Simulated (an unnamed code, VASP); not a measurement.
**Two plane-wave programs on K3Ge**

The input INCAR:

```
ALGO = Normal
EDIFF = 1E-6
EDIFFG = -0.01
ENCUT = 600
GGA = PS
IBRION = 2
ISIF = 3
ISMEAR = -1
IVDW = 13
LASPH = True
LCHARG = False
LREAL = False
LWAVE = False
NELM = 80
NSW = 60
PREC = Accurate
SIGMA = 0.05
```

KPOINTS

```
k-points
0
Gamma
  6 6 6
```

POSCAR

```
K3Ge
1.0
    0.0000000000      4.3110110000      4.3110110000
    4.3110110000      0.0000000000      4.3110110000
    4.3110110000      4.3110110000      0.0000000000
Ge K
1 3
Direct
    0.0000000000      0.0000000000      0.0000000000
    0.5000000000      0.5000000000      0.5000000000
    0.7500000000      0.7500000000      0.7500000000
    0.2500000000      0.2500000000      0.2500000000
```

Contents of input.yaml:

```yaml
crystal:
  lattice:
    - [0.0, 4.311011, 4.311011]
    - [4.311011, 0.0, 4.311011]
    - [4.311011, 4.311011, 0.0]
  atoms:
    - { symbol: Ge, position: [0.0, 0.0, 0.0] }
    - { symbol: K, position: [0.5, 0.5, 0.5] }
    - { symbol: K, position: [0.75, 0.75, 0.75] }
    - { symbol: K, position: [0.25, 0.25, 0.25] }
hamiltonian:
  xc: pbesol
  pseudopotentials: { kind: paw }
  dispersion: d4
kpoints:
  mp_grid: { grid: [6, 6, 6] }
scf:
  occupations: { method: fermi_dirac, width: 0.05 }
output:
  forces: true
  stress: true
  eigenvalues: true
relax:
  f_tol: 0.01
  max_steps: 40
  cell: { stress_tol: 0.05 }
```

Alike in both runs: task relaxation of cell and atoms; functional PBEsol; dispersion D4; k mesh 6 × 6 × 6; occupations fermi-dirac, width 0.05 eV; no spin polarisation.

|  | VASP | unnamed code |
| --- | --- | --- |
| version | VASP 6.6.1 | unnamed code |
| potentials or method | VASP PAW PBE potentials, release 64 (Ge_d, K_sv) | unnamed-code PAW |
| plane-wave cutoff (eV) | 600 | 420 |
| valence electrons in the cell | 41 | 41 |

The unnamed code gave:

- gap on the k mesh at the Fermi level, each at its own relaxed structure (eV): none
- relaxed volume (Å³/atom): 36.75
- relaxed length of the cell vector where the two differ most in proportion (Å): 5.924

Problem. What did VASP give for the same quantities?

Solution. gap on the k mesh at the Fermi level, each at its own relaxed structure (eV): none; relaxed volume (Å³/atom): 36.76; relaxed length of the cell vector where the two differ most in proportion (Å): 5.924.

VASP's potentials were made for PBE, not for PBEsol. A gap of «none» marks a metal or a gap that the smearing closes.

Noted on the unnamed code's run: the plane-wave basis is chosen anew once the cell has moved, so the energies of steps on either side of that aren't comparable.

Time and hardware:

|  | VASP | unnamed code |
| --- | --- | --- |
| wall time | not given | 10 s |
| run on | 1 core | 2 threads |
| processor | Intel Xeon Platinum 8175M (Skylake/Cascade Lake) | Arm Neoverse V1 |
| launch command | `mpirun -np 1 vasp_std > vasp.out` | `dft run input.yaml --threads 2 --pin off --max-ram 5632MiB --backend cpu --events-out ev --progress --plain --runs-dir out` |

Each time is that of a single run on a shared host, so it is rough. The unnamed code's time covers its whole relaxation, of 5 steps. The unnamed code was a development build. These times show the scale of the cost.
